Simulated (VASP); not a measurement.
Here is a VASP 6.6.1 calculation.

Contents of INCAR:

```
ALGO = Normal
EDIFF = 1E-7
ENCUT = 520
GGA = PE
ISIF = 2
ISMEAR = 0
ISPIN = 2
LASPH = True
LCHARG = False
LMAXMIX = 4
LORBIT = 11
LREAL = False
LWAVE = False
MAGMOM = 1 1 1 1 0 0 0 0
NBANDS = 46
NELM = 150
PREC = Accurate
SIGMA = 0.1
```

The input KPOINTS:

```
k-points
0
Gamma
  4 4 6
```

POSCAR

```
Zr3TiC4
1.0
    3.2688529000     -4.6215219000      0.0000000000
    3.2688529000      4.6215219000      0.0000000000
    0.0000000000      0.0000000000      3.2755689000
Zr Ti C
3 1 4
Direct
    0.0000000000      0.0000000000      0.0000000000
    0.0000000000      0.5000000000      0.5000000000
    0.5000000000      0.0000000000      0.5000000000
    0.5000000000      0.5000000000      0.0000000000
    0.2548180000      0.7451820000      0.0000000000
    0.7451820000      0.2548180000      0.0000000000
    0.2596580000      0.2596580000      0.5000000000
    0.7403420000      0.7403420000      0.5000000000
```

Potentials or basis: VASP PAW PBE potentials, release 64 (Zr_sv, Ti_sv, C).

Command:

```bash
$ cat potpaw_PBE.64/Zr_sv/POTCAR potpaw_PBE.64/Ti_sv/POTCAR potpaw_PBE.64/C/POTCAR > POTCAR
$ mpirun -np 1 vasp_std > vasp.out
```

Problem. What does it give for the net moment?

Solution. 0.00 μB per cell.

Problem. Estimate the largest force.

Solution. 0.011 eV/Å.

Forces in eV/Å, atoms in the order of the input:
```
Zr   0.000  0.000  0.000
Zr   0.000  0.000  0.000
Zr   0.000  0.000  0.000
Ti   0.000  0.000  0.000
C    0.000 -0.011  0.000
C    0.000  0.011  0.000
C   -0.010  0.000  0.000
C    0.010  0.000  0.000
```

Run time: the PBE single point behind this (8 atoms in its input) took 2.5 min on one MPI rank of Intel Xeon 6975P-C (Granite Rapids). The host was shared with other jobs, which can slow a run.
